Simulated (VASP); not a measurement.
# Br (R-3m) in VASP: single point with PBE

Aim: the single point of Br with PBE.

Program: VASP 6.6.1. These are calculated values, not measurements. Logs are shortened: lines on timing, memory, paths and dates and some standing lists are left out, and cuts for length are marked.

**1. The cell of the first run**

The typed cell holds 2 atoms: a = 3.800 Å, b = 3.800 Å, c = 3.800 Å, α = 59.92°, β = 59.92°, γ = 59.92°.

**2. Single point, PBE (19.36 Å³/atom)**

File POSCAR:

```
Br
1.0
    1.8975735288     -1.0955645877      3.1040864426
    0.0000000000      2.1911291753      3.1040864426
   -1.8975735288     -1.0955645877      3.1040864426
Br
2
Direct
    0.2500000000      0.2500000000      0.2500000000
   -0.2500000000     -0.2500000000     -0.2500000000
```

File INCAR.step1:

```
PREC = Accurate
ENCUT = 400
EDIFF = 1E-6
ISMEAR = -1
SIGMA = 0.05
LREAL = False
LASPH = True
NELM = 120
ALGO = Normal
ISIF = 2
LWAVE = False
LCHARG = True
GGA = PE
NBANDS = 14
GGA_COMPAT = False
NEDOS = 2001
LORBIT = 11
```

File KPOINTS.step1:

```
Automatic mesh
0
Gamma
  12 12 12
```

File INCAR.step2:

```
PREC = Accurate
ENCUT = 400
EDIFF = 1E-6
ISMEAR = -5
SIGMA = 0.05
LREAL = False
LASPH = True
NELM = 120
ALGO = Normal
ISIF = 2
LWAVE = False
LCHARG = False
GGA = PE
LORBIT = 11
NBANDS = 14
NEDOS = 2001
ICHARG = 11
GGA_COMPAT = False
```

File KPOINTS.step2:

```
Automatic mesh
0
Gamma
  18 18 18
```

Potentials or basis: VASP PAW PBE potentials, release 64 (Br).

Run with:

```console
cat potpaw_PBE.64/Br/POTCAR > POTCAR
cp INCAR.step1 INCAR
cp KPOINTS.step1 KPOINTS
mpirun -np 1 vasp_std > vasp.out
cp INCAR.step2 INCAR
cp KPOINTS.step2 KPOINTS
mpirun -np 1 vasp_std > vasp.out
```

OUTCAR:

```text
PREC = Accurate
   ENCUT = 400
   EDIFF = 1E-6
   ISMEAR = -5
   LREAL = False
   LASPH = True
   NELM = 120
   ISIF = 2
   GGA = PE
   LORBIT = 11
   ICHARG = 11

 ion  position               nearest neighbor table
   1  0.250  0.250  0.250-   2 2.69   2 2.69   2 2.69   2 2.69   2 2.69   2 2.69
   2  0.750  0.750  0.750-   1 2.69   1 2.69   1 2.69   1 2.69   1 2.69   1 2.69

  LATTYP: Found a trigonal (rhomboedric) cell.
 ALAT       =     3.7995262476
 COS(alpha) =     0.5011518979

  Lattice vectors:

 A1 = (   1.8975735288,  -1.0955645877,   3.1040864426)
 A2 = (   0.0000000000,   2.1911291753,   3.1040864426)
 A3 = (  -1.8975735288,  -1.0955645877,   3.1040864426)

Analysis of symmetry for initial positions (statically):
=====================================================================
 Subroutine PRICEL returns following result:

  LATTYP: Found a trigonal (rhomboedric) cell.
 ALAT       =     2.6851229439
 COS(alpha) =     0.0011532263

  Lattice vectors:

 A1 = (   1.8975735288,   1.0955645877,   1.5520432213)
 A2 = (  -1.8975735288,   1.0955645876,   1.5520432213)
 A3 = (   0.0000000000,  -2.1911291754,   1.5520432213)

   2 primitive cells build up your supercell.

 Routine SETGRP: Setting up the symmetry group for a
 trigonal (rhombohedral) supercell.

 Subroutine GETGRP returns: Found 12 space group operations
 (whereof 12 operations were pure point group operations)
 out of a pool of 12 trial point group operations.

The static configuration has the point symmetry D_3d.

Analysis of symmetry for dynamics (positions and initial velocities):
=====================================================================
 Subroutine PRICEL returns following result:

  LATTYP: Found a trigonal (rhomboedric) cell.
 ALAT       =     2.6851229439
 COS(alpha) =     0.0011532263

  Lattice vectors:

 A1 = (   1.8975735288,   1.0955645877,   1.5520432213)
 A2 = (  -1.8975735288,   1.0955645876,   1.5520432213)
 A3 = (   0.0000000000,  -2.1911291754,   1.5520432213)

   2 primitive cells build up your supercell.

 Routine SETGRP: Setting up the symmetry group for a
 trigonal (rhombohedral) supercell.

 Subroutine GETGRP returns: Found 12 space group operations
 (whereof 12 operations were pure point group operations)
 out of a pool of 12 trial point group operations.

The dynamic configuration has the point symmetry D_3d.

 Subroutine INISYM returns: Found 12 space group operations
 (whereof 12 operations are pure point group operations),
 and found     2 'primitive' translations

----------------------------------------------------------------------------------------

                                     Primitive cell

  volume of cell :      19.3594

  direct lattice vectors                    reciprocal lattice vectors
     1.897573529  1.095564588  1.552043221     0.263494401  0.152128563  0.214770651
    -1.897573529  1.095564588  1.552043221    -0.263494401  0.152128563  0.214770651
     0.000000000 -2.191129175  1.552043221     0.000000000 -0.304257126  0.214770651

  length of vectors
     2.685122944  2.685122944  2.685122944     0.372422920  0.372422920  0.372422920

  position of ions in fractional coordinates (direct lattice)
     0.500000000  0.500000000  0.500000000

  ion indices of the primitive-cell ions
   primitive index   ion index
                 1           1

----------------------------------------------------------------------------------------

 KPOINTS: Automatic mesh

Automatic generation of k-mesh.
 Grid dimensions read from file:
 generate k-points for:   18   18   18

 Generating k-lattice:

  Cartesian coordinates                     Fractional coordinates (reciprocal lattice)
     0.014638578 -0.008451587  0.005965851     0.055555556  0.000000000  0.000000000
     0.000000000  0.016903174  0.005965851     0.000000000  0.055555556  0.000000000
    -0.014638578 -0.008451587  0.005965851     0.000000000  0.000000000  0.055555556

  Length of vectors
     0.017925085  0.017925085  0.017925085

  Shift w.r.t. Gamma in fractional coordinates (k-lattice)
     0.000000000  0.000000000  0.000000000

 TETIRR: Found   2916 inequivalent tetrahedra from    34992

 Subroutine IBZKPT returns following result:
 ===========================================

 Found    580 irreducible k-points:

 Following reciprocal coordinates:
            Coordinates               Weight
  0.000000  0.000000  0.000000      1.000000
  0.055556 -0.000000  0.000000      6.000000
  0.111111 -0.000000  0.000000      6.000000
  0.166667 -0.000000 -0.000000      6.000000
  0.222222  0.000000 -0.000000      6.000000
  0.277778 -0.000000  0.000000      6.000000
[... 16 lines left out ...]
 -0.277778  0.055556  0.000000     12.000000
 -0.222222  0.055556  0.000000     12.000000
 [... further k-points ...]
   k-points           NKPTS =    580   k-points in BZ     NKDIM =    580   number of bands    NBANDS=     14
   number of dos      NEDOS =   2001   number of ions     NIONS =      2
   total plane-waves  NPLWV =  21952
   dimension x,y,z NGX =    28 NGY =   28 NGZ =   28
   dimension x,y,z NGXF=    56 NGYF=   56 NGZF=   56
   ions per type =               2
   NGX,Y,Z   is equivalent  to a cutoff of  12.25, 12.25, 12.25 a.u.
   NGXF,Y,Z  is equivalent  to a cutoff of  24.50, 24.50, 24.50 a.u.
 SYSTEM =  unknown system
   PREC   = accura    normal or accurate (medium, high low for compatibility)
   ISTART =      0    job   : 0-new  1-cont  2-samecut
   ICHARG =     11    charge: 1-file 2-atom 10-const
   ISPIN  =      1    spin polarized calculation?
   LNONCOLLINEAR =      F non collinear calculations
   LSORBIT =      F    spin-orbit coupling
   LASPH  =      T    aspherical Exc in radial PAW
   ENCUT  =  400.0 eV  29.40 Ry    5.42 a.u.   6.20  6.20  6.20*2*pi/ulx,y,z
   NELM   =    120;   NELMIN=  2; NELMDL=  0     # of ELM steps
   EDIFF  = 0.1E-05   stopping-criterion for ELM
   LREAL  =      F    real-space projection
   EDIFFG = 0.1E-04   stopping-criterion for IOM
   NSW    =      0    number of steps for IOM
   IBRION =     -1    ionic relax: 0-MD 1-quasi-New 2-CG
   NFREE  =      0    steps in history (QN), initial steepest desc. (CG)
   ISIF   =      2    stress and relaxation
   ISYM   =      2    0-nonsym 1-usesym 2-fastsym
   POTIM  = 0.5000    time-step for ionic-motion
   TEBEG  =    0.0;   TEEND  =   0.0 temperature during run
   PSTRESS=    0.0 pullay stress
   NELECT =      14.0000    total number of electrons
   NUPDOWN=      -1.0000    fix difference up-down
   EMIN   =  10.00;   EMAX   =-10.00  energy-range for DOS
   EFERMI =   0.00;   METHOD = LEGACY
   ISMEAR =    -5;   SIGMA  =   0.05  broadening in eV -4-tet -1-fermi 0-gaus
   EFERMI_NEDOS =   21; number of points for ismear=-14 and -15
   IALGO  =     38    algorithm
   IMIX   =      4    mixing-type and parameters
     AMIX     =   0.40;   BMIX     =  1.00
     AMIX_MAG =   1.60;   BMIX_MAG =  1.00
  volume/ion in A,a.u.               =      19.36       130.64
  Fermi-wavevector in a.u.,A,eV,Ry     =   1.166300  2.203987 18.507404  1.360256
  Thomas-Fermi vector in A             =   2.302815
   LORBIT       =     11    0 simple, 1 ext, 2 COOP (PROOUT), +10 PAW based schemes
   GGA     = PE    functional components
   LHFCALC =     F    Hartree Fock is set to
   AEXX    =    0.0000 exact exchange contribution
   IVDW    =     0    specifies the selected vdW correction
   LEPSILON=     F    determine dielectric tensor
   LRPA    =     F    only Hartree local field effects (RPA)
 non-spin polarized calculation
 Fermi weights with tetrahedron method with Bloechl corrections
  energy-cutoff  :      400.00
  volume of cell :       38.72
 maximum number of plane-waves:       725
 NGX is ok and might be reduce to    28

 number of electron      13.9999995 magnetization

 Free energy of the ion-electron system (eV)
  ---------------------------------------------------
  ext. energy  EPLUGINS =         0.00000000
  ---------------------------------------------------
  free energy    TOTEN  =        -0.77399863 eV

  energy without entropy =       -0.77399863  energy(sigma->0) =       -0.77399863

 E-fermi :   6.6721     XC(G=0): -10.6001

 val. band max:        6.7847891918   @ k =   0.5000   0.3333   0.0000
 cond. band min:       6.5684667149   @ k =  -0.3889   0.3889   0.0000
 fundamental gap:     -0.2163224769
 Fermi energy:         6.6720524198

 k-point     1 :       0.0000    0.0000    0.0000
  band No.  band energies     occupation
      1     -12.7808      2.00000
      2      -6.3096      2.00000
      3       1.3090      2.00000
      4       1.3282      2.00000
      5       1.3282      2.00000
      6       6.3426      2.00000
      7       6.3426      2.00000
      8       6.3523      2.00000
      9      12.0084      0.00000
     10      12.0348      0.00000
     11      12.0348      0.00000
     12      13.9750      0.00000
     13      13.9750      0.00000
     14      14.2149      0.00000

 k-point     2 :       0.0556   -0.0000    0.0000
  band No.  band energies     occupation
      1     -12.7455      2.00000
      2      -6.3865      2.00000
      3       1.3215      2.00000
      4       1.3394      2.00000
      5       1.3553      2.00000
      6       6.2257      2.00000
      7       6.2307      2.00000
      8       6.2371      2.00000
      9      12.0118      0.00000
     10      12.0905      0.00000
     11      12.1134      0.00000
     12      14.1652      0.00000
     13      14.1657      0.00000
     14      14.3883      0.00000
[... 343 lines left out ...]
      1     -11.7746      2.00000
      2      -8.1090      2.00000
      3       1.0051      2.00000
      4       2.0916      2.00000
      5       2.3023      2.00000
      6       3.7324      2.00000
      7       3.8028      2.00000
      8       5.3518      2.00000
      9      12.6046      0.00000
     10      13.8478      0.00000
     11      14.8559      0.00000
     12      16.7587      0.00000
     13      17.8978      0.00000
     14      18.7365      0.00000

 k-point    24 :      -0.2222    0.0556    0.0000
  band No.  band energies     occupation
      1     -12.1000      2.00000
      2      -7.5942      2.00000
      3       0.9698      2.00000
      4       1.8856      2.00000
      5       2.0715      2.00000
      6       4.2768      2.00000
      7       4.3323      2.00000
      8       5.7760      2.00000
      9      12.1914      0.00000
     10      13.1983      0.00000
     11      14.0694      0.00000
     12      15.8888      0.00000
     13      17.1571      0.00000
     14      17.5175      0.00000

 [... further k-points ...]

------------------------ aborting loop because EDIFF is reached ----------------------------------------

  FORCE on cell =-STRESS in cart. coord.  units (eV):
  Direction    XX          YY          ZZ          XY          YZ          ZX
  --------------------------------------------------------------------------------------
  -------------------------------------------------------------------------------------
  Total        9.3383871      9.3383871      9.3651861     -0.0000000     -0.0000000     -0.0000000
  in kB      386.4210676    386.4210676    387.5300101     -0.0000000     -0.0000000     -0.0000000
  external PRESSURE =     386.7907151 kB  Pullay stress =       0.0000000 kB

 VOLUME and BASIS-vectors are now :
 -----------------------------------------------------------------------------
  energy-cutoff  :      400.00
  volume of cell :       38.72
      direct lattice vectors                 reciprocal lattice vectors
     1.897573529 -1.095564588  3.104086443     0.263494401 -0.152128563  0.107385326
     0.000000000  2.191129175  3.104086443     0.000000000  0.304257126  0.107385326
    -1.897573529 -1.095564588  3.104086443    -0.263494401 -0.152128563  0.107385326

 POSITION                                       TOTAL-FORCE (eV/Angst)
 -----------------------------------------------------------------------------------
      0.00000     -0.00000      2.32806        -0.000000      0.000000     -0.000000
      0.00000     -0.00000      6.98419         0.000000     -0.000000      0.000000
 -----------------------------------------------------------------------------------
    total drift:                               -0.000000     -0.000000     -0.000000

  FREE ENERGIE OF THE ION-ELECTRON SYSTEM (eV)
  ---------------------------------------------------
  free  energy   TOTEN  =        -0.7739986278 eV

  energy  without entropy=       -0.7739986278  energy(sigma->0) =       -0.77399863

 total charge

# of ion       s       p       d       tot
------------------------------------------
    1        1.682   3.095   0.083   4.860
    2        1.682   3.095   0.083   4.860
--------------------------------------------------
tot          3.363   6.190   0.167   9.720
```

It took 100 s on 1 thread of Intel Xeon 8481C, shared host; peak memory 0.28 GiB.

Results:

```
Valence electrons inside the program's atomic spheres : Br 4.86
```
